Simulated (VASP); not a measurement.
# NaAl2O3 (P6/mmm) in VASP: single point with PBE

Aim: the single point of NaAl2O3 with PBE.

All numbers are computed with VASP 6.6.1; they aren't measurements. Logs are shortened: lines on timing, memory, paths and dates and some standing lists are left out, and cuts for length are marked.

### Step 1. The cell of the first run

It takes space group P6/mmm (No. 191, hexagonal). Conventional cell: a = 5.312 Å, b = 5.312 Å, c = 2.664 Å, α = 90.00°, β = 90.00°, γ = 120.00°. Na (site symmetry 6/mmm) has 2 Na at 2.66 Å and 12 O at 2.97 Å and 6 Al at 3.07 Å within 3.5 Å. Within 2.7 Å of Al (site symmetry -6m2) lie 6 O at 2.03 Å and 2 Al at 2.66 Å. Within 2.7 Å of O (site symmetry mmm) lie 4 Al at 2.03 Å and 6 O at 2.66 Å.

The cell was generated, and may not be a known phase.

### Step 2. Single point, PBE

Contents of INCAR:

```
SYSTEM = NaAl2O3
PREC = Accurate ; ENCUT = 600
EDIFF = 1E-6 ; ISMEAR = 0
SIGMA = 0.2 ; LREAL = .FALSE.
LASPH = .TRUE. ; NELM = 120
ALGO = Normal ; ISIF = 2
LWAVE = .FALSE. ; LCHARG = .TRUE.
GGA = PE ; LELF = .TRUE.
LVHAR = .TRUE. ; NBANDS = 24
GGA_COMPAT = .FALSE.
```

Contents of KPOINTS:

```
Automatic mesh
0
G
  4 4 4
  0 0 0
```

Contents of POSCAR:

```
NaAl2O3
1.0
    5.3117533900      0.0000000031      0.0000000000
   -2.6558766977      4.6001133728      0.0000000000
    0.0000000000      0.0000000000      2.6644446791
Na Al O
1 2 3
Direct
    0.0000000000      0.0000000000      0.0000000000
    0.3333333333      0.6666666667      0.0000000000
    0.6666666667      0.3333333333      0.0000000000
    0.5000000000      0.0000000000      0.5000000000
    0.5000000000      0.5000000000      0.5000000000
    0.0000000000      0.5000000000      0.5000000000
```

Potentials or basis: VASP PAW PBE potentials, release 64 (Na_pv, Al, O).

The run is started by

```bash
$ cat potpaw_PBE.64/Na_pv/POTCAR potpaw_PBE.64/Al/POTCAR potpaw_PBE.64/O/POTCAR > POTCAR
$ mpirun -np 1 vasp_std > vasp.out
```

OUTCAR:

```text
SYSTEM = NaAl2O3
   PREC = Accurate
   ENCUT = 600
   EDIFF = 1E-6
   ISMEAR = 0
   LREAL = .FALSE.
   LASPH = .TRUE.
   NELM = 120
   ISIF = 2
   GGA = PE

 ion  position               nearest neighbor table
   1  0.000  0.000  0.000-   2 3.07   3 3.07   2 3.07   3 3.07   3 3.07   2 3.07
   2  0.333  0.667  0.000-   4 2.03   4 2.03   6 2.03   6 2.03   5 2.03   5 2.03   3 3.07   3 3.07
                             1 3.07   1 3.07   1 3.07   3 3.07
   3  0.667  0.333  0.000-   4 2.03   4 2.03   6 2.03   6 2.03   5 2.03   5 2.03   2 3.07   2 3.07
                             1 3.07   1 3.07   1 3.07   2 3.07
   4  0.500  0.000  0.500-   2 2.03   3 2.03   2 2.03   3 2.03
   5  0.500  0.500  0.500-   2 2.03   3 2.03   2 2.03   3 2.03
   6  0.000  0.500  0.500-   2 2.03   3 2.03   2 2.03   3 2.03

  LATTYP: Found a hexagonal cell.
 ALAT       =     5.3117533900
 C/A-ratio  =     0.5016130237

  Lattice vectors:

 A1 = (   5.3117533900,   0.0000000031,   0.0000000000)
 A2 = (  -2.6558766977,   4.6001133728,   0.0000000000)
 A3 = (   0.0000000000,   0.0000000000,   2.6644446791)

Analysis of symmetry for initial positions (statically):
=====================================================================
 Subroutine PRICEL returns:
 Original cell was already a primitive cell.

 Routine SETGRP: Setting up the symmetry group for a
 hexagonal supercell.

 Subroutine GETGRP returns: Found 24 space group operations
 (whereof 24 operations were pure point group operations)
 out of a pool of 24 trial point group operations.

The static configuration has the point symmetry D_6h.

Analysis of symmetry for dynamics (positions and initial velocities):
=====================================================================
 Subroutine PRICEL returns:
 Original cell was already a primitive cell.

 Routine SETGRP: Setting up the symmetry group for a
 hexagonal supercell.

 Subroutine GETGRP returns: Found 24 space group operations
 (whereof 24 operations were pure point group operations)
 out of a pool of 24 trial point group operations.

The dynamic configuration has the point symmetry D_6h.

 Subroutine INISYM returns: Found 24 space group operations
 (whereof 24 operations are pure point group operations),
 and found     1 'primitive' translations

----------------------------------------------------------------------------------------

                                     Primitive cell

  volume of cell :      65.1048

  direct lattice vectors                    reciprocal lattice vectors
     5.311753390  0.000000003  0.000000000     0.188261752  0.108692973  0.000000000
    -2.655876698  4.600113373  0.000000000    -0.000000000  0.217385947  0.000000000
     0.000000000  0.000000000  2.664444679     0.000000000  0.000000000  0.375312728

  length of vectors
     5.311753390  5.311753390  2.664444679     0.217385947  0.217385947  0.375312728

  position of ions in fractional coordinates (direct lattice)
     0.000000000  0.000000000  0.000000000
     0.333333333  0.666666667  0.000000000
     0.666666667  0.333333333  0.000000000
     0.500000000  1.000000000  0.500000000
     0.500000000  0.500000000  0.500000000
     0.000000000  0.500000000  0.500000000

  ion indices of the primitive-cell ions
   primitive index   ion index
                 1           1
                 2           2
                 3           3
                 4           4
                 5           5
                 6           6

----------------------------------------------------------------------------------------

 KPOINTS: Automatic mesh

Automatic generation of k-mesh.
 Grid dimensions read from file:
 generate k-points for:    4    4    4

 Generating k-lattice:

  Cartesian coordinates                     Fractional coordinates (reciprocal lattice)
     0.047065438  0.027173243  0.000000000     0.250000000  0.000000000  0.000000000
    -0.000000000  0.054346487  0.000000000    -0.000000000  0.250000000  0.000000000
     0.000000000  0.000000000  0.093828182     0.000000000  0.000000000  0.250000000

  Length of vectors
     0.054346487  0.054346487  0.093828182

  Shift w.r.t. Gamma in fractional coordinates (k-lattice)
     0.000000000  0.000000000  0.000000000

 Subroutine IBZKPT returns following result:
 ===========================================

 Found     12 irreducible k-points:

 Following reciprocal coordinates:
            Coordinates               Weight
  0.000000  0.000000  0.000000      1.000000
  0.250000 -0.000000  0.000000      6.000000
  0.500000 -0.000000  0.000000      3.000000
  0.250000  0.250000  0.000000      6.000000
  0.000000  0.000000  0.250000      2.000000
  0.250000 -0.000000  0.250000     12.000000
  0.500000 -0.000000  0.250000      6.000000
  0.250000  0.250000  0.250000     12.000000
  0.000000  0.000000  0.500000      1.000000
  0.250000 -0.000000  0.500000      6.000000
  0.500000 -0.000000  0.500000      3.000000
  0.250000  0.250000  0.500000      6.000000
   k-points           NKPTS =     12   k-points in BZ     NKDIM =     12   number of bands    NBANDS=     24
   number of dos      NEDOS =    301   number of ions     NIONS =      6
   total plane-waves  NPLWV =  42336
   dimension x,y,z NGX =    42 NGY =   42 NGZ =   24
   dimension x,y,z NGXF=    84 NGYF=   84 NGZF=   48
   ions per type =               1   2   3
   NGX,Y,Z   is equivalent  to a cutoff of  13.15, 13.15, 14.97 a.u.
   NGXF,Y,Z  is equivalent  to a cutoff of  26.29, 26.29, 29.95 a.u.
 SYSTEM =  NaAl2O3
   PREC   = accura    normal or accurate (medium, high low for compatibility)
   ISTART =      0    job   : 0-new  1-cont  2-samecut
   ICHARG =      2    charge: 1-file 2-atom 10-const
   ISPIN  =      1    spin polarized calculation?
   LNONCOLLINEAR =      F non collinear calculations
   LSORBIT =      F    spin-orbit coupling
   LASPH  =      T    aspherical Exc in radial PAW
   ENCUT  =  600.0 eV  44.10 Ry    6.64 a.u.  10.61 10.61  5.32*2*pi/ulx,y,z
   NELM   =    120;   NELMIN=  2; NELMDL= -5     # of ELM steps
   EDIFF  = 0.1E-05   stopping-criterion for ELM
   LREAL  =      F    real-space projection
   EDIFFG = 0.1E-04   stopping-criterion for IOM
   NSW    =      0    number of steps for IOM
   IBRION =     -1    ionic relax: 0-MD 1-quasi-New 2-CG
   NFREE  =      0    steps in history (QN), initial steepest desc. (CG)
   ISIF   =      2    stress and relaxation
   ISYM   =      2    0-nonsym 1-usesym 2-fastsym
   POTIM  = 0.5000    time-step for ionic-motion
   TEBEG  =    0.0;   TEEND  =   0.0 temperature during run
   PSTRESS=    0.0 pullay stress
   NELECT =      31.0000    total number of electrons
   NUPDOWN=      -1.0000    fix difference up-down
   EMIN   =  10.00;   EMAX   =-10.00  energy-range for DOS
   EFERMI =   0.00;   METHOD = LEGACY
   ISMEAR =     0;   SIGMA  =   0.20  broadening in eV -4-tet -1-fermi 0-gaus
   EFERMI_NEDOS =   21; number of points for ismear=-14 and -15
   IALGO  =     38    algorithm
   IMIX   =      4    mixing-type and parameters
     AMIX     =   0.40;   BMIX     =  1.00
     AMIX_MAG =   1.60;   BMIX_MAG =  1.00
  volume/ion in A,a.u.               =      10.85        73.22
  Fermi-wavevector in a.u.,A,eV,Ry     =   1.278373  2.415775 22.235161  1.634238
  Thomas-Fermi vector in A             =   2.410920
   LORBIT       =      0    0 simple, 1 ext, 2 COOP (PROOUT), +10 PAW based schemes
   GGA     = PE    functional components
   LHFCALC =     F    Hartree Fock is set to
   AEXX    =    0.0000 exact exchange contribution
   IVDW    =     0    specifies the selected vdW correction
   LEPSILON=     F    determine dielectric tensor
   LRPA    =     F    only Hartree local field effects (RPA)
 non-spin polarized calculation
 Gauss-broadening in eV      SIGMA  =   0.20
  energy-cutoff  :      600.00
  volume of cell :       65.10
 maximum number of plane-waves:      2185
   NGX = 21   NGY = 21   NGZ = 11

 number of electron      31.0000001 magnetization

 Free energy of the ion-electron system (eV)
  ---------------------------------------------------
  ext. energy  EPLUGINS =         0.00000000
  ---------------------------------------------------
  free energy    TOTEN  =       -34.61091817 eV

  energy without entropy =      -34.57478821  energy(sigma->0) =      -34.59285319

 E-fermi :   9.1112     XC(G=0): -10.5701

 val. band max:        9.0939494822   @ k =   0.2500  -0.0000   0.2500
 cond. band min:       9.3483938112   @ k =   0.5000  -0.0000   0.5000
 fundamental gap:      0.2544443290
 Fermi energy:         9.1111792222

 k-point     1 :       0.0000    0.0000    0.0000
  band No.  band energies     occupation
      1     -17.8825      2.00000
      2     -17.8825      2.00000
      3     -17.7186      2.00000
      4     -14.2734      2.00000
      5     -12.6606      2.00000
      6     -12.6606      2.00000
[... 16 lines left out ...]
     23      14.8246      0.00000
     24      18.6363      0.00000

 k-point     2 :       0.2500   -0.0000    0.0000
  band No.  band energies     occupation
      1     -17.8872      2.00000
      2     -17.8836      2.00000
      3     -17.7186      2.00000
      4     -14.0970      2.00000
      5     -12.9173      2.00000
      6     -12.6642      2.00000
[... 16 lines left out ...]
     23      15.5322      0.00000
     24      17.8662      0.00000

 k-point     3 :       0.5000   -0.0000    0.0000
  band No.  band energies     occupation
      1     -17.8918      2.00000
      2     -17.8848      2.00000
      3     -17.7185      2.00000
      4     -13.7899      2.00000
      5     -13.3008      2.00000
      6     -12.6677      2.00000
[... 16 lines left out ...]
     23      16.0852      0.00000
     24      16.9661      0.00000

 k-point     4 :       0.2500    0.2500    0.0000
  band No.  band energies     occupation
      1     -17.8901      2.00000
      2     -17.8865      2.00000
      3     -17.7185      2.00000
      4     -13.7986      2.00000
      5     -13.2819      2.00000
      6     -12.6784      2.00000
[... 16 lines left out ...]
     23      15.5117      0.00000
     24      17.1522      0.00000

 k-point     5 :       0.0000    0.0000    0.2500
  band No.  band energies     occupation
      1     -17.9125      2.00000
      2     -17.8558      2.00000
      3     -17.8558      2.00000
      4     -13.7291      2.00000
      5     -12.2670      2.00000
      6     -12.2670      2.00000
[... 16 lines left out ...]
     23      15.0841      0.00000
     24      18.8901      0.00000

 k-point     6 :       0.2500   -0.0000    0.2500
  band No.  band energies     occupation
      1     -17.9119      2.00000
      2     -17.8583      2.00000
      3     -17.8565      2.00000
      4     -13.5709      2.00000
      5     -12.4964      2.00000
      6     -12.2714      2.00000
[... 16 lines left out ...]
     23      15.2430      0.00000
     24      17.7339      0.00000

 k-point     7 :       0.5000   -0.0000    0.2500
  band No.  band energies     occupation
      1     -17.9113      2.00000
      2     -17.8608      2.00000
      3     -17.8571      2.00000
      4     -13.2966      2.00000
      5     -12.8391      2.00000
      6     -12.2757      2.00000
[... 16 lines left out ...]
     23      14.8828      0.00000
     24      17.2228      0.00000

 k-point     8 :       0.2500    0.2500    0.2500
  band No.  band energies     occupation
      1     -17.9113      2.00000
      2     -17.8599      2.00000
      3     -17.8580      2.00000
      4     -13.3014      2.00000
      5     -12.8282      2.00000
      6     -12.2820      2.00000
[... 16 lines left out ...]
     23      15.3968      0.00000
     24      17.0975      0.00000

 k-point     9 :       0.0000    0.0000    0.5000
  band No.  band energies     occupation
      1     -18.1009      2.00000
      2     -17.8291      2.00000
      3     -17.8291      2.00000
      4     -13.0683      2.00000
      5     -11.8114      2.00000
      6     -11.8114      2.00000
[... 16 lines left out ...]
     23      16.1942      0.00000
     24      18.3043      0.00000

 k-point    10 :       0.2500   -0.0000    0.5000
  band No.  band energies     occupation
      1     -18.1000      2.00000
      2     -17.8297      2.00000
      3     -17.8293      2.00000
      4     -12.9343      2.00000
      5     -12.0055      2.00000
      6     -11.8165      2.00000
[... 16 lines left out ...]
     23      15.7646      0.00000
     24      17.0873      0.00000

 k-point    11 :       0.5000   -0.0000    0.5000
  band No.  band energies     occupation
      1     -18.0991      2.00000
      2     -17.8304      2.00000
      3     -17.8294      2.00000
      4     -12.7037      2.00000
      5     -12.2944      2.00000
      6     -11.8216      2.00000
[... 16 lines left out ...]
     23      15.3884      0.00000
     24      16.5605      0.00000

 k-point    12 :       0.2500    0.2500    0.5000
  band No.  band energies     occupation
      1     -18.0991      2.00000
      2     -17.8301      2.00000
      3     -17.8297      2.00000
      4     -12.7044      2.00000
      5     -12.2924      2.00000
      6     -11.8230      2.00000
[... 16 lines left out ...]
     23      15.4314      0.00000
     24      16.3332      0.00000

------------------------ aborting loop because EDIFF is reached ----------------------------------------

  FORCE on cell =-STRESS in cart. coord.  units (eV):
  Direction    XX          YY          ZZ          XY          YZ          ZX
  --------------------------------------------------------------------------------------
  -------------------------------------------------------------------------------------
  Total       -0.0603642     -0.0603642     -0.0960107      0.0000000      0.0000000      0.0000000
  in kB       -1.4855147     -1.4855147     -2.3627458      0.0000000      0.0000000      0.0000000
  external PRESSURE =      -1.7779251 kB  Pullay stress =       0.0000000 kB

 VOLUME and BASIS-vectors are now :
 -----------------------------------------------------------------------------
  energy-cutoff  :      600.00
  volume of cell :       65.10
      direct lattice vectors                 reciprocal lattice vectors
     5.311753390  0.000000003  0.000000000     0.188261752  0.108692973  0.000000000
    -2.655876698  4.600113373  0.000000000    -0.000000000  0.217385947  0.000000000
     0.000000000  0.000000000  2.664444679     0.000000000  0.000000000  0.375312728

 POSITION                                       TOTAL-FORCE (eV/Angst)
 -----------------------------------------------------------------------------------
      0.00000      0.00000      0.00000        -0.000000     -0.000000     -0.000000
     -0.00000      3.06674      0.00000         0.000000      0.000000     -0.000000
      2.65588      1.53337      0.00000        -0.000000     -0.000000      0.000000
      2.65588      0.00000      1.33222        -0.000000     -0.000000     -0.000000
      1.32794      2.30006      1.33222         0.000000     -0.000000     -0.000000
     -1.32794      2.30006      1.33222        -0.000000     -0.000000     -0.000000
 -----------------------------------------------------------------------------------
    total drift:                                0.000000     -0.000000     -0.000000

  FREE ENERGIE OF THE ION-ELECTRON SYSTEM (eV)
  ---------------------------------------------------
  free  energy   TOTEN  =       -34.6109181682 eV

  energy  without entropy=      -34.5747882108  energy(sigma->0) =      -34.59285319
```

It used 25 s of CPU time on 1 thread of Intel(R) Xeon(R) Processor (Emerald Rapids), with other jobs on the host.

What came out:

- Free energy: -34.6109 eV
- Pressure: -0.2 GPa
- Band gap on the k mesh: zero (an odd number of electrons rules out a gap without spin polarisation)

Levels at points of the mesh, in eV from the Fermi level:
| k point | band 14 | band 15 | band 16 | band 17 | band 18 | band 19 |
| --- | --- | --- | --- | --- | --- | --- |
| (0.00, 0.00, 0.00) | -5.60 | -5.11 | -2.95 | 0.73 | 2.45 | 2.45 |
| (0.50, 0.00, 0.00) | -5.60 | -5.57 | -0.50 | -0.06 | 2.59 | 2.92 |
| (0.00, 0.00, 0.50) | -5.32 | -4.58 | -0.68 | 1.30 | 1.30 | 2.54 |
| (0.50, 0.00, 0.50) | -6.10 | -4.93 | 0.24 | 1.52 | 2.63 | 2.95 |

Caveat: the k points lie up to 0.59 Å⁻¹ apart, too coarse for converged energies and pressures of a metal; an odd number of electrons without spin polarisation forces a metal; a magnetic or distorted state may lie lower.

The gap in the log of VASP goes by the Fermi energy; the results here count the filled bands.